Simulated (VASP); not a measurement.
# NbSi (Pm-3m) in VASP: a series of runs

The runs below take NbSi through single point, relaxation of cell and atoms, with PBE-based screened hybrid with 25 % exact exchange, PBEsol-based screened hybrid with 25 % exact exchange, r2SCAN0.

Everything below comes from runs of VASP 6.6.1. Logs are shortened: lines on timing, memory, paths and dates and some standing lists are left out, and cuts for length are marked.

**1. The cell of the first run**

It takes space group Pm-3m (No. 221, cubic). Conventional cell: a = 3.152 Å, b = 3.152 Å, c = 3.152 Å, α = 90.00°, β = 90.00°, γ = 90.00°. Within 3.6 Å of Nb (site symmetry m-3m) lie 8 Si at 2.73 Å and 6 Nb at 3.15 Å. Si (site symmetry m-3m) has 8 Nb at 2.73 Å and 6 Si at 3.15 Å within 3.6 Å.

**2. Single point, PBE-based screened hybrid with 25 % exact exchange**

POSCAR

```
NbSi
1.0
    3.1521694346      0.0000000000      0.0000000000
    0.0000000000      3.1521694346      0.0000000000
    0.0000000000      0.0000000000      3.1521694346
Nb Si
1 1
Direct
    0.0000000000      0.0000000000      0.0000000000
    0.5000000000      0.5000000000      0.5000000000
```

INCAR.step1

```
SYSTEM = NbSi
  PREC = Accurate
  ENCUT = 400
  EDIFF = 1E-5
  ISMEAR = -1
  SIGMA = 0.05
  LREAL = .False.
  LASPH = .True.
  NELM = 120
  ALGO = Normal
  ISIF = 2
  LWAVE = .True.
  NBANDS = 16
  GGA = PE
  GGA_COMPAT = .False.
```

INCAR.step2

```
SYSTEM = NbSi
  PREC = Accurate
  ENCUT = 400
  EDIFF = 1E-6
  ISMEAR = -1
  SIGMA = 0.05
  LREAL = .False.
  LASPH = .True.
  NELM = 120
  ALGO = Normal
  ISIF = 2
  LWAVE = .False.
  LCHARG = .True.
  GGA = PE
  LHFCALC = .True.
  AEXX = 0.25
  HFSCREEN = 0.3
  PRECFOCK = Normal
  LELF = .True.
  LVHAR = .True.
  NBANDS = 16
  ISTART = 1
  GGA_COMPAT = .False.
```

KPOINTS

```
Automatic mesh
0
Gamma
  4 4 4
  0 0 0
```

Potentials or basis: VASP PAW PBE potentials, release 64 (Nb_sv, Si).

On the command line:

```console
$ cat potpaw_PBE.64/Nb_sv/POTCAR potpaw_PBE.64/Si/POTCAR > POTCAR
$ cp INCAR.step1 INCAR
$ mpirun -np 1 vasp_std > vasp.out
$ cp INCAR.step2 INCAR
$ mpirun -np 1 vasp_std > vasp.out
```

OUTCAR:

```text
SYSTEM = NbSi
   PREC = Accurate
   ENCUT = 400
   EDIFF = 1E-6
   ISMEAR = -1
   LREAL = .False.
   LASPH = .True.
   NELM = 120
   ISIF = 2
   GGA = PE
   LHFCALC = .True.
   AEXX = 0.25
   HFSCREEN = 0.3
   PRECFOCK = Normal
   ISTART = 1

 ion  position               nearest neighbor table
   1  0.000  0.000  0.000-   2 2.73   2 2.73   2 2.73   2 2.73   2 2.73   2 2.73   2 2.73   2 2.73

   2  0.500  0.500  0.500-   1 2.73   1 2.73   1 2.73   1 2.73   1 2.73   1 2.73   1 2.73   1 2.73

  LATTYP: Found a simple cubic cell.
 ALAT       =     3.1521694346

  Lattice vectors:

 A1 = (   3.1521694346,   0.0000000000,   0.0000000000)
 A2 = (   0.0000000000,   3.1521694346,   0.0000000000)
 A3 = (   0.0000000000,   0.0000000000,   3.1521694346)

Analysis of symmetry for initial positions (statically):
=====================================================================
 Subroutine PRICEL returns:
 Original cell was already a primitive cell.

 Routine SETGRP: Setting up the symmetry group for a
 simple cubic supercell.

 Subroutine GETGRP returns: Found 48 space group operations
 (whereof 48 operations were pure point group operations)
 out of a pool of 48 trial point group operations.

The static configuration has the point symmetry O_h .

Analysis of symmetry for dynamics (positions and initial velocities):
=====================================================================
 Subroutine PRICEL returns:
 Original cell was already a primitive cell.

 Routine SETGRP: Setting up the symmetry group for a
 simple cubic supercell.

 Subroutine GETGRP returns: Found 48 space group operations
 (whereof 48 operations were pure point group operations)
 out of a pool of 48 trial point group operations.

The dynamic configuration has the point symmetry O_h .

 Subroutine INISYM returns: Found 48 space group operations
 (whereof 48 operations are pure point group operations),
 and found     1 'primitive' translations

----------------------------------------------------------------------------------------

                                     Primitive cell

  volume of cell :      31.3205

  direct lattice vectors                    reciprocal lattice vectors
     3.152169435  0.000000000  0.000000000     0.317241830  0.000000000  0.000000000
     0.000000000  3.152169435  0.000000000     0.000000000  0.317241830  0.000000000
     0.000000000  0.000000000  3.152169435     0.000000000  0.000000000  0.317241830

  length of vectors
     3.152169435  3.152169435  3.152169435     0.317241830  0.317241830  0.317241830

  position of ions in fractional coordinates (direct lattice)
     0.000000000  0.000000000  0.000000000
     0.500000000  0.500000000  0.500000000

  ion indices of the primitive-cell ions
   primitive index   ion index
                 1           1
                 2           2

----------------------------------------------------------------------------------------

 KPOINTS: Automatic mesh

Automatic generation of k-mesh.
 Grid dimensions read from file:
 generate k-points for:    4    4    4

 Generating k-lattice:

  Cartesian coordinates                     Fractional coordinates (reciprocal lattice)
     0.079310458  0.000000000  0.000000000     0.250000000  0.000000000  0.000000000
     0.000000000  0.079310458  0.000000000     0.000000000  0.250000000  0.000000000
     0.000000000  0.000000000  0.079310458     0.000000000  0.000000000  0.250000000

  Length of vectors
     0.079310458  0.079310458  0.079310458

  Shift w.r.t. Gamma in fractional coordinates (k-lattice)
     0.000000000  0.000000000  0.000000000

 Subroutine IBZKPT returns following result:
 ===========================================

 Found     10 irreducible k-points:

 Following reciprocal coordinates:
            Coordinates               Weight
  0.000000  0.000000  0.000000      1.000000
  0.250000  0.000000  0.000000      6.000000
  0.500000  0.000000  0.000000      3.000000
  0.250000  0.250000  0.000000     12.000000
  0.500000  0.250000  0.000000     12.000000
  0.500000  0.500000  0.000000      3.000000
  0.250000  0.250000  0.250000      8.000000
  0.500000  0.250000  0.250000     12.000000
  0.500000  0.500000  0.250000      6.000000
  0.500000  0.500000  0.500000      1.000000
   k-points           NKPTS =     10   k-points in BZ     NKDIM =     64   number of bands    NBANDS=     16
   number of dos      NEDOS =    301   number of ions     NIONS =      2
   total plane-waves  NPLWV =  13824
   dimension x,y,z NGX =    24 NGY =   24 NGZ =   24
   dimension x,y,z NGXF=    48 NGYF=   48 NGZF=   48
   ions per type =               1   1
   NGX,Y,Z   is equivalent  to a cutoff of  12.66, 12.66, 12.66 a.u.
   NGXF,Y,Z  is equivalent  to a cutoff of  25.32, 25.32, 25.32 a.u.
 SYSTEM =  NbSi
   PREC   = accura    normal or accurate (medium, high low for compatibility)
   ISTART =      1    job   : 0-new  1-cont  2-samecut
   ICHARG =      0    charge: 1-file 2-atom 10-const
   ISPIN  =      1    spin polarized calculation?
   LNONCOLLINEAR =      F non collinear calculations
   LSORBIT =      F    spin-orbit coupling
   LASPH  =      T    aspherical Exc in radial PAW
   ENCUT  =  400.0 eV  29.40 Ry    5.42 a.u.   5.14  5.14  5.14*2*pi/ulx,y,z
   NELM   =    120;   NELMIN=  2; NELMDL=  0     # of ELM steps
   EDIFF  = 0.1E-05   stopping-criterion for ELM
   LREAL  =      F    real-space projection
   EDIFFG = 0.1E-04   stopping-criterion for IOM
   NSW    =      0    number of steps for IOM
   IBRION =     -1    ionic relax: 0-MD 1-quasi-New 2-CG
   NFREE  =      0    steps in history (QN), initial steepest desc. (CG)
   ISIF   =      2    stress and relaxation
   ISYM   =      3    0-nonsym 1-usesym 2-fastsym
   POTIM  = 0.5000    time-step for ionic-motion
   TEBEG  =    0.0;   TEEND  =   0.0 temperature during run
   PSTRESS=    0.0 pullay stress
   NELECT =      17.0000    total number of electrons
   NUPDOWN=      -1.0000    fix difference up-down
   EMIN   =  10.00;   EMAX   =-10.00  energy-range for DOS
   EFERMI =   0.00;   METHOD = LEGACY
   ISMEAR =    -1;   SIGMA  =   0.05  broadening in eV -4-tet -1-fermi 0-gaus
   EFERMI_NEDOS =   21; number of points for ismear=-14 and -15
   IALGO  =     38    algorithm
   IMIX   =      1    mixing-type and parameters
     AMIX     =   0.40;   BMIX     =  1.00
     AMIX_MAG =   1.60;   BMIX_MAG =  1.00
  volume/ion in A,a.u.               =      15.66       105.68
  Fermi-wavevector in a.u.,A,eV,Ry     =   1.335411  2.523561 24.263573  1.783322
  Thomas-Fermi vector in A             =   2.464117
   LORBIT       =      0    0 simple, 1 ext, 2 COOP (PROOUT), +10 PAW based schemes
   GGA     = PE    functional components
   LHFCALC =     T    Hartree Fock is set to
   PRECFOCK=normal    Normal, Fast or Accurate (Low or Medium for compatibility)
   ENCUT4O =  -1.0   cutoff for four orbital integrals eV
   NKREDX  =     1    reduce k-point grid by
   NKREDY  =     1    reduce k-point grid by
   NKREDZ  =     1    reduce k-point grid by
   AEXX    =    0.2500 exact exchange contribution
   HFSCREEN=    0.3000 screening length (either q_TF or 0.3 A-1)
   HFSCREENC=   0.3000 screening length for correlation (either q_TF or 0.3 A-1)
   ENCUTFOCK=  -1.0 apply spherical cutoff to Coloumb kernel
   IVDW    =     0    specifies the selected vdW correction
   LEPSILON=     F    determine dielectric tensor
   LRPA    =     F    only Hartree local field effects (RPA)
 non-spin polarized calculation
  energy-cutoff  :      400.00
  volume of cell :       31.32
 maximum number of plane-waves:       587
 NGX is ok and might be reduce to    24

 number of electron      17.0000003 magnetization

 Free energy of the ion-electron system (eV)
  ---------------------------------------------------
  ext. energy  EPLUGINS =         0.00000000
  ---------------------------------------------------
  free energy    TOTEN  =       -17.67541414 eV

  energy without entropy =      -17.64503804  energy(sigma->0) =      -17.66022609

 E-fermi :  11.2355     XC(G=0): -10.0566

 val. band max:       11.1194423557   @ k =   0.2500   0.0000   0.0000
 cond. band min:      11.2525439346   @ k =   0.2500   0.2500   0.0000
 fundamental gap:      0.1331015789
 Fermi energy:        11.2354935676

 k-point     1 :       0.0000    0.0000    0.0000
  band No.  band energies     occupation
      1     -47.1389      2.00000
      2     -21.6439      2.00000
      3     -21.6439      2.00000
      4     -21.6439      2.00000
      5      -1.2349      2.00000
      6       8.1019      2.00000
[... 8 lines left out ...]
     15      22.0913      0.00000
     16      22.0913      0.00000

 k-point     2 :       0.2500    0.0000    0.0000
  band No.  band energies     occupation
      1     -47.1177      2.00000
      2     -21.9089      2.00000
      3     -21.6172      2.00000
      4     -21.6172      2.00000
      5      -0.0789      2.00000
      6       7.0126      2.00000
[... 8 lines left out ...]
     15      21.9315      0.00000
     16      25.4243      0.00000

 k-point     3 :       0.5000    0.0000    0.0000
  band No.  band energies     occupation
      1     -47.0965      2.00000
      2     -22.1633      2.00000
      3     -21.5907      2.00000
      4     -21.5907      2.00000
      5       2.2074      2.00000
      6       4.0725      2.00000
[... 8 lines left out ...]
     15      21.0024      0.00000
     16      21.0055      0.00000

 k-point     4 :       0.2500    0.2500    0.0000
  band No.  band energies     occupation
      1     -47.0968      2.00000
      2     -21.8839      2.00000
      3     -21.8641      2.00000
      4     -21.5930      2.00000
      5       0.8342      2.00000
      6       7.1859      2.00000
[... 8 lines left out ...]
     15      22.9412      0.00000
     16      24.0227      0.00000
[... 58 lines left out ...]
 k-point     8 :       0.5000    0.2500    0.2500
  band No.  band energies     occupation
      1     -47.0557      2.00000
      2     -22.0799      2.00000
      3     -21.8170      2.00000
      4     -21.7984      2.00000
      5       2.6987      2.00000
      6       6.0374      2.00000
[... 8 lines left out ...]
     15      20.6429      0.00000
     16      22.7499      0.00000

 k-point     9 :       0.5000    0.5000    0.2500
  band No.  band energies     occupation
      1     -47.0354      2.00000
      2     -22.0383      2.00000
      3     -22.0383      2.00000
      4     -21.7762      2.00000
      5       3.1986      2.00000
      6       6.4357      2.00000
[... 8 lines left out ...]
     15      22.1991      0.00000
     16      22.1991      0.00000

 k-point    10 :       0.5000    0.5000    0.5000
  band No.  band energies     occupation
      1     -47.0156      2.00000
      2     -21.9983      2.00000
      3     -21.9983      2.00000
      4     -21.9983      2.00000
      5       5.5018      2.00000
      6       5.5018      2.00000
[... 8 lines left out ...]
     15      20.3509      0.00000
     16      20.3509      0.00000

------------------------ aborting loop because EDIFF is reached ----------------------------------------

  FORCE on cell =-STRESS in cart. coord.  units (eV):
  Direction    XX          YY          ZZ          XY          YZ          ZX
  --------------------------------------------------------------------------------------
  -------------------------------------------------------------------------------------
  Total       -0.1331067     -0.1331067     -0.1331067      0.0000000     -0.0000000      0.0000000
  in kB       -6.8089756     -6.8089756     -6.8089756      0.0000000     -0.0000000      0.0000000
  external PRESSURE =      -6.8089756 kB  Pullay stress =       0.0000000 kB

 VOLUME and BASIS-vectors are now :
 -----------------------------------------------------------------------------
  energy-cutoff  :      400.00
  volume of cell :       31.32
      direct lattice vectors                 reciprocal lattice vectors
     3.152169435  0.000000000  0.000000000     0.317241830  0.000000000  0.000000000
     0.000000000  3.152169435  0.000000000     0.000000000  0.317241830  0.000000000
     0.000000000  0.000000000  3.152169435     0.000000000  0.000000000  0.317241830

 POSITION                                       TOTAL-FORCE (eV/Angst)
 -----------------------------------------------------------------------------------
      0.00000      0.00000      0.00000         0.000000      0.000000      0.000000
      1.57608      1.57608      1.57608         0.000000      0.000000      0.000000
 -----------------------------------------------------------------------------------
    total drift:                                0.000024      0.000022      0.000022

  FREE ENERGIE OF THE ION-ELECTRON SYSTEM (eV)
  ---------------------------------------------------
  free  energy   TOTEN  =       -17.6754141360 eV

  energy  without entropy=      -17.6450380403  energy(sigma->0) =      -17.66022609
```

It took 4.8 min on 1 thread of Intel Xeon 8259CL, shared host; peak memory 0.24 GiB.

What came out:

* Free energy: -17.6754 eV
* Pressure: -0.7 GPa
* Band gap on the k mesh: zero (an odd number of electrons rules out a gap without spin polarisation)

Caveat: the k points lie up to 0.50 Å⁻¹ apart, too coarse for converged energies and pressures of a metal; the PAW data sets were made with another functional, which shifts forces and pressure a little; an odd number of electrons without spin polarisation forces a metal; a magnetic or distorted state may lie lower.

[end of part 1 of 3]

The gap in the log of VASP goes by the Fermi energy; the results here count the filled bands.